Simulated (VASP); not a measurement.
# LiH (Fm-3m) in VASP: a series of runs

The runs below take LiH through single point, with PBE.

Everything below comes from runs of VASP 6.6.1. Logs are shortened: lines on timing, memory, paths and dates and some standing lists are left out, and cuts for length are marked.

### Step 1. The cell of the first run

Symmetry: Fm-3m, No. 225, cubic system. The conventional cell has a = 4.017 Å, b = 4.017 Å, c = 4.017 Å, α = 90.00°, β = 90.00°, γ = 90.00°. Li (site symmetry m-3m) has 6 H at 2.01 Å within 2.7 Å. Within 2.7 Å of H (site symmetry m-3m) lie 6 Li at 2.01 Å.

### Step 2. Single point, PBE

INCAR reads:

```
  ALGO = Normal
  EDIFF = 1E-7
  ENCUT = 520
  GGA = PE
  ISIF = 2
  ISMEAR = 0
  ISYM = 0
  LASPH = True
  LCHARG = False
  LREAL = False
  LWAVE = False
  NBANDS = 9
  NELM = 100
  PREC = Accurate
  SIGMA = 0.1
```

KPOINTS reads:

```
k-points
0
Gamma
  10 6 6
```

POSCAR reads:

```
LiH
1.0
    0.0000000000      2.0086193919      2.0086193919
    2.0086193919      0.0000000000      2.0086193919
    2.0086193919      2.0086193919      0.0000000000
Li H
1 1
Direct
    0.0000000000      0.0000000000      0.0000000000
    0.5000000000      0.5000000000      0.5000000000
```

Potentials or basis: VASP PAW PBE potentials, release 64 (Li_sv, H).

Started as:

```bash
$ cat potpaw_PBE.64/Li_sv/POTCAR potpaw_PBE.64/H/POTCAR > POTCAR
$ mpirun -np 1 vasp_std > vasp.out
```

OUTCAR:

```text
EDIFF = 1E-7
   ENCUT = 520
   GGA = PE
   ISIF = 2
   ISMEAR = 0
   ISYM = 0
   LASPH = True
   LREAL = False
   NELM = 100
   PREC = Accurate

 ion  position               nearest neighbor table
   1  0.000  0.000  0.000-
   2  0.500  0.500  0.500-

IMPORTANT INFORMATION: All symmetrisations will be switched off!
NOSYMM: (Re-)initialisation of all symmetry stuff for point group C_1.

----------------------------------------------------------------------------------------

                                     Primitive cell

  volume of cell :      16.2078

  direct lattice vectors                    reciprocal lattice vectors
     0.000000000  2.008619392  2.008619392    -0.248927199  0.248927199  0.248927199
     2.008619392  0.000000000  2.008619392     0.248927199 -0.248927199  0.248927199
     2.008619392  2.008619392  0.000000000     0.248927199  0.248927199 -0.248927199

  length of vectors
     2.840616786  2.840616786  2.840616786     0.431154557  0.431154557  0.431154557

  position of ions in fractional coordinates (direct lattice)
     0.000000000  0.000000000  0.000000000
     0.500000000  0.500000000  0.500000000

  ion indices of the primitive-cell ions
   primitive index   ion index
                 1           1
                 2           2

----------------------------------------------------------------------------------------

 KPOINTS: k-points

Automatic generation of k-mesh.
 Grid dimensions read from file:
 generate k-points for:   10    6    6

 Generating k-lattice:

  Cartesian coordinates                     Fractional coordinates (reciprocal lattice)
    -0.024892720  0.024892720  0.024892720     0.100000000  0.000000000  0.000000000
     0.041487867 -0.041487867  0.041487867     0.000000000  0.166666667  0.000000000
     0.041487867  0.041487867 -0.041487867     0.000000000  0.000000000  0.166666667

  Length of vectors
     0.043115456  0.071859093  0.071859093

  Shift w.r.t. Gamma in fractional coordinates (k-lattice)
     0.000000000  0.000000000  0.000000000

 -----------------------------------------------------------------------------
|                                                                             |
|           W    W    AA    RRRRR   N    N  II  N    N   GGGG   !!!           |
|           W    W   A  A   R    R  NN   N  II  NN   N  G    G  !!!           |
|           W    W  A    A  R    R  N N  N  II  N N  N  G       !!!           |
[... 72 lines left out ...]
   NFREE  =      0    steps in history (QN), initial steepest desc. (CG)
   ISIF   =      2    stress and relaxation
   ISYM   =      0    0-nonsym 1-usesym 2-fastsym
   POTIM  = 0.5000    time-step for ionic-motion
   TEBEG  =    0.0;   TEEND  =   0.0 temperature during run
   PSTRESS=    0.0 pullay stress
   NELECT =       4.0000    total number of electrons
   NUPDOWN=      -1.0000    fix difference up-down
   EMIN   =  10.00;   EMAX   =-10.00  energy-range for DOS
   EFERMI =   0.00;   METHOD = LEGACY
   ISMEAR =     0;   SIGMA  =   0.10  broadening in eV -4-tet -1-fermi 0-gaus
   EFERMI_NEDOS =   21; number of points for ismear=-14 and -15
   IALGO  =     38    algorithm
   IMIX   =      4    mixing-type and parameters
     AMIX     =   0.40;   BMIX     =  1.00
     AMIX_MAG =   1.60;   BMIX_MAG =  1.00
  volume/ion in A,a.u.               =       8.10        54.69
  Fermi-wavevector in a.u.,A,eV,Ry     =   1.026882  1.940525 14.347160  1.054486
  Thomas-Fermi vector in A             =   2.160798
   LORBIT       =      0    0 simple, 1 ext, 2 COOP (PROOUT), +10 PAW based schemes
   GGA     = PE    functional components
   LHFCALC =     F    Hartree Fock is set to
   AEXX    =    0.0000 exact exchange contribution
   IVDW    =     0    specifies the selected vdW correction
   LEPSILON=     F    determine dielectric tensor
   LRPA    =     F    only Hartree local field effects (RPA)
 non-spin polarized calculation
 Gauss-broadening in eV      SIGMA  =   0.10
  energy-cutoff  :      520.00
  volume of cell :       16.21
 maximum number of plane-waves:       447
 NGX is ok and might be reduce to    24

 number of electron       3.9999995 magnetization

 Free energy of the ion-electron system (eV)
  ---------------------------------------------------
  ext. energy  EPLUGINS =         0.00000000
  ---------------------------------------------------
  free energy    TOTEN  =        -6.12673923 eV

  energy without entropy =       -6.12673923  energy(sigma->0) =       -6.12673923

 E-fermi :   0.4766     XC(G=0):  -8.4905

 val. band max:        0.0613511154   @ k =   0.0000   0.5000   0.5000
 cond. band min:       3.0450231441   @ k =   0.0000   0.5000   0.5000
 fundamental gap:      2.9836720287
 Fermi energy:         0.4765976652

 k-point     1 :       0.0000    0.0000    0.0000
  band No.  band energies     occupation
      1     -44.2361      2.00000
      2      -5.3472      2.00000
      3      16.0742      0.00000
      4      17.8857      0.00000
      5      17.8857      0.00000
      6      17.8857      0.00000
      7      22.5893      0.00000
      8      22.5893      0.00000
      9      22.5893      0.00000
[... 265 lines left out ...]
 k-point    24 :      -0.3000    0.3333    0.0000
  band No.  band energies     occupation
      1     -44.1820      2.00000
      2      -1.3157      2.00000
      3       5.4734      0.00000
      4       7.4243      0.00000
      5      13.2690      0.00000
      6      15.9205      0.00000
      7      25.0788      0.00000
      8      25.7026      0.00000
      9      28.2510      0.00000

 [... further k-points ...]

------------------------ aborting loop because EDIFF is reached ----------------------------------------

  FORCE on cell =-STRESS in cart. coord.  units (eV):
  Direction    XX          YY          ZZ          XY          YZ          ZX
  --------------------------------------------------------------------------------------
  -------------------------------------------------------------------------------------
  Total       -0.0519005     -0.0519225     -0.0519223      0.0005777     -0.0004886      0.0005782
  in kB       -5.1304952     -5.1326672     -5.1326481      0.0571024     -0.0482956      0.0571565
  external PRESSURE =      -5.1319368 kB  Pullay stress =       0.0000000 kB

 VOLUME and BASIS-vectors are now :
 -----------------------------------------------------------------------------
  energy-cutoff  :      520.00
  volume of cell :       16.21
      direct lattice vectors                 reciprocal lattice vectors
     0.000000000  2.008619392  2.008619392    -0.248927199  0.248927199  0.248927199
     2.008619392  0.000000000  2.008619392     0.248927199 -0.248927199  0.248927199
     2.008619392  2.008619392  0.000000000     0.248927199  0.248927199 -0.248927199

 POSITION                                       TOTAL-FORCE (eV/Angst)
 -----------------------------------------------------------------------------------
      0.00000      0.00000      0.00000        -0.000000     -0.000000      0.000000
      2.00862      2.00862      2.00862         0.000000      0.000000     -0.000000
 -----------------------------------------------------------------------------------
    total drift:                               -0.000000     -0.000000      0.000001

  FREE ENERGIE OF THE ION-ELECTRON SYSTEM (eV)
  ---------------------------------------------------
  free  energy   TOTEN  =        -6.1267392279 eV

  energy  without entropy=       -6.1267392279  energy(sigma->0) =       -6.12673923
```

Run time: 19 s. Hardware: 1 thread of Intel Xeon Platinum 8259CL at 2.50GHz (Skylake/Cascade Lake), shared host; peak memory 0.14 GiB.

Results:

```yaml
Free_energy: -6.1267 eV
Band_gap_on_the_k_mesh: 2.98 eV
```

Levels at points of the mesh, in eV from the valence-band top:
| k point | band 1 | band 2 | band 3 | band 4 | band 5 | band 6 |
| --- | --- | --- | --- | --- | --- | --- |
| (0.00, 0.00, 0.00) | -44.30 | -5.41 | 16.01 | 17.82 | 17.82 | 17.82 |
| (0.50, 0.00, 0.00) | -44.25 | -2.61 | 4.91 | 13.61 | 16.44 | 16.44 |
| (0.00, 0.50, 0.00) | -44.25 | -2.61 | 4.91 | 13.61 | 16.44 | 16.44 |
| (0.50, 0.50, 0.00) | -44.24 | 0.00 | 2.98 | 10.78 | 10.78 | 13.94 |
| (0.00, 0.00, 0.50) | -44.25 | -2.61 | 4.91 | 13.61 | 16.44 | 16.44 |
| (0.50, 0.00, 0.50) | -44.24 | 0.00 | 2.98 | 10.78 | 10.78 | 13.94 |
| (0.00, 0.50, 0.50) | -44.24 | 0.00 | 2.98 | 10.78 | 10.78 | 13.94 |
| (0.50, 0.50, 0.50) | -44.25 | -2.61 | 4.91 | 13.61 | 16.44 | 16.44 |

Caveat: the k points lie up to 0.44 Å⁻¹ apart; the cutoff is under 1.25 times the usual one of these potentials, so pressure, stress and relaxed cells hold a basis-set (Pulay) error. A k mesh can miss the band edges.

### Step 3. Single point, PBE, collinear spin

This run uses another cell than the first one, of 8.35 Å³/atom.

INCAR reads:

```
SYSTEM = LiH
ALGO = Normal ; EDIFF = 1E-7
ENCUT = 520 ; GGA = PE
ISIF = 2 ; ISMEAR = 0
ISPIN = 2 ; LASPH = .True.
LCHARG = .False. ; LORBIT = 11
LREAL = .False. ; LWAVE = .False.
MAGMOM = 0.94 0.94 ; NBANDS = 13
NELM = 150 ; NUPDOWN = 3.0
PREC = Accurate ; SIGMA = 0.1
```

KPOINTS reads:

```
k-points
0
Gamma
  10 10 10
  0 0 0
```

POSCAR reads:

```
LiH
1.0
    0.0000000000      2.0285080061      2.0285080061
    2.0285080061      0.0000000000      2.0285080061
    2.0285080061      2.0285080061      0.0000000000
Li H
1 1
Direct
    0.0000000000      0.0000000000      0.0000000000
    0.5000000000      0.5000000000      0.5000000000
```

Potentials or basis: VASP PAW PBE potentials, release 64 (Li_sv, H).

Started as:

```bash
$ cat potpaw_PBE.64/Li_sv/POTCAR potpaw_PBE.64/H/POTCAR > POTCAR
$ mpirun -np 1 vasp_std > vasp.out
```

OUTCAR:

```text
SYSTEM = LiH
   EDIFF = 1E-7
   ENCUT = 520
   GGA = PE
   ISIF = 2
   ISMEAR = 0
   ISPIN = 2
   LASPH = .True.
   LORBIT = 11
   LREAL = .False.
   NELM = 150
   NUPDOWN = 3.0
   PREC = Accurate

 ion  position               nearest neighbor table
   1  0.000  0.000  0.000-
   2  0.500  0.500  0.500-

  LATTYP: Found a face centered cubic cell.
 ALAT       =     4.0570160122

  Lattice vectors:

 A1 = (   0.0000000000,   2.0285080061,   2.0285080061)
 A2 = (   2.0285080061,   0.0000000000,   2.0285080061)
 A3 = (   2.0285080061,   2.0285080061,   0.0000000000)

Analysis of symmetry for initial positions (statically):
=====================================================================
 Subroutine PRICEL returns:
 Original cell was already a primitive cell.

 Routine SETGRP: Setting up the symmetry group for a
 face centered cubic supercell.

 Subroutine GETGRP returns: Found 48 space group operations
 (whereof 48 operations were pure point group operations)
 out of a pool of 48 trial point group operations.

The static configuration has the point symmetry O_h .

Analysis of symmetry for dynamics (positions and initial velocities):
=====================================================================
 Subroutine PRICEL returns:
 Original cell was already a primitive cell.

 Routine SETGRP: Setting up the symmetry group for a
 face centered cubic supercell.

 Subroutine GETGRP returns: Found 48 space group operations
 (whereof 48 operations were pure point group operations)
 out of a pool of 48 trial point group operations.

The dynamic configuration has the point symmetry O_h .

Analysis of structural, dynamic, and magnetic symmetry:
=====================================================================
 Subroutine PRICEL returns:
 Original cell was already a primitive cell.

 Routine SETGRP: Setting up the symmetry group for a
 face centered cubic supercell.
[... 176 lines left out ...]
     12      25.5833      0.00000
     13      25.5833      0.00000
[... 356 lines left out ...]
      2      -4.7000      1.00000
      3       4.1462      1.00000
      4       7.7560      0.00335
      5       8.8475      0.00000
      6      12.7833      0.00000
      7      14.3176      0.00000
      8      25.7526      0.00000
      9      26.0911      0.00000
     10      27.7898      0.00000
     11      32.3892      0.00000
     12      33.6823      0.00000
     13      35.3120      0.00000

 [... further k-points ...]

 spin component 2

 k-point     1 :       0.0000    0.0000    0.0000
  band No.  band energies     occupation
      1     -50.7523      0.61993
      2      -0.7614      0.00000
      3      17.2688      0.00000
      4      17.2688      0.00000
      5      17.2691      0.00000
      6      23.9376      0.00000
      7      23.9376      0.00000
      8      23.9378      0.00000
      9      25.9332      0.00000
     10      29.5784      0.00000
     11      32.4825      0.00000
     12      32.4825      0.00000
     13      32.4836      0.00000
[... 356 lines left out ...]
      2       2.5337      0.00000
      3      10.9769      0.00000
      4      12.5050      0.00000
      5      12.5366      0.00000
      6      17.7231      0.00000
      7      19.6937      0.00000
      8      31.0333      0.00000
      9      32.4441      0.00000
     10      34.8419      0.00000
     11      37.4695      0.00000
     12      37.7532      0.00000
     13      41.5482      0.00000

 [... further k-points ...]

------------------------ aborting loop because EDIFF is reached ----------------------------------------

  FORCE on cell =-STRESS in cart. coord.  units (eV):
  Direction    XX          YY          ZZ          XY          YZ          ZX
  --------------------------------------------------------------------------------------
  -------------------------------------------------------------------------------------
  Total        4.0628985      4.0628985      4.0628985     -0.0000000      0.0000000     -0.0000000
  in kB      389.9297622    389.9297622    389.9297622     -0.0000000      0.0000000     -0.0000000
  external PRESSURE =     389.9297622 kB  Pullay stress =       0.0000000 kB

 VOLUME and BASIS-vectors are now :
 -----------------------------------------------------------------------------
  energy-cutoff  :      520.00
  volume of cell :       16.69
      direct lattice vectors                 reciprocal lattice vectors
     0.000000000  2.028508006  2.028508006    -0.246486580  0.246486580  0.246486580
     2.028508006  0.000000000  2.028508006     0.246486580 -0.246486580  0.246486580
     2.028508006  2.028508006  0.000000000     0.246486580  0.246486580 -0.246486580

 POSITION                                       TOTAL-FORCE (eV/Angst)
 -----------------------------------------------------------------------------------
      0.00000      0.00000      0.00000         0.000000      0.000000      0.000000
      2.02851      2.02851      2.02851        -0.000000     -0.000000      0.000000
 -----------------------------------------------------------------------------------
    total drift:                                0.000000     -0.000000     -0.000000

  FREE ENERGIE OF THE ION-ELECTRON SYSTEM (eV)
  ---------------------------------------------------
  free  energy   TOTEN  =        27.4890185363 eV

  energy  without entropy=       27.5189640104  energy(sigma->0) =       27.50399127

 total charge

# of ion       s       p       d       tot
------------------------------------------
    1        1.587   0.615   0.000   2.202
    2        0.375   0.031   0.000   0.406
--------------------------------------------------
tot          1.962   0.645   0.000   2.607

 magnetization (x)

# of ion       s       p       d       tot
------------------------------------------
    1        0.598   0.615   0.000   1.213
    2        0.375   0.031   0.000   0.406
--------------------------------------------------
tot          0.973   0.645   0.000   1.618
```

It took 33 s on 1 thread of Intel Xeon Platinum 8259CL at 2.50GHz (Skylake/Cascade Lake), shared host; peak memory 0.15 GiB.

What came out:

```
Free energy                                           : 27.4890 eV
Net moment                                            : 3.00 μB per cell
Site moments                                          : Li +1.21; H +0.41 μB
Valence electrons inside the program's atomic spheres : Li 2.20; H 0.41
```

Caveat: the cutoff is under 1.25 times the usual one of these potentials, so pressure, stress and relaxed cells hold a basis-set (Pulay) error; the moment is held away from its start; the total moment is fixed, so each spin has its own Fermi level and the state may be an excited one.

### Step 4. Single point, PBE

INCAR reads:

```
SYSTEM = LiH
  PREC = Accurate
  ENCUT = 520
  EDIFF = 1E-6
  ISMEAR = 0
  SIGMA = 0.1
  LREAL = .False.
  LASPH = .True.
  NELM = 60
  ALGO = Normal
  ISIF = 2
  LWAVE = .False.
  LCHARG = .False.
  GGA = PE
  NBANDS = 9
  NELECT = 4.1
  ISYM = 0
```

KPOINTS reads:

```
Automatic mesh
0
Gamma
  5 9 9
  0 0 0
```

POSCAR reads:

```
LiH
1.0
    0.0000000000      2.0086193919      2.0086193919
    2.0086193919      0.0000000000      2.0086193919
    2.0086193919      2.0086193919      0.0000000000
Li H
1 1
Direct
    0.0000000000      0.0000000000      0.0000000000
    0.5000000000      0.5000000000      0.5000000000
```

Started as:

```bash
$ cat potpaw_PBE.64/Li_sv/POTCAR potpaw_PBE.64/H/POTCAR > POTCAR
$ mpirun -np 1 vasp_std > vasp.out
```

Run time: 21 s. Hardware: 1 thread of Intel Xeon Platinum 8259CL at 2.50GHz (Skylake/Cascade Lake), shared host; peak memory 0.15 GiB.

The run converged. Its results:

* Free energy: -5.7663 eV

Levels at points of the mesh, in eV from the Fermi level:
```tsv
k point	band 1	band 2	band 3	band 4	band 5	band 6
(0.00, 0.00, 0.00)	-48.13	-9.37	12.04	13.89	13.89	13.89
```

Caveat: the k points lie up to 0.44 Å⁻¹ apart; the cell carries a net charge on a neutralising background, which shifts energy and pressure; the cell is charged against a uniform background, so pressure and absolute levels hang on convention; the cutoff is under 1.25 times the usual one of these potentials, so pressure, stress and relaxed cells hold a basis-set (Pulay) error.
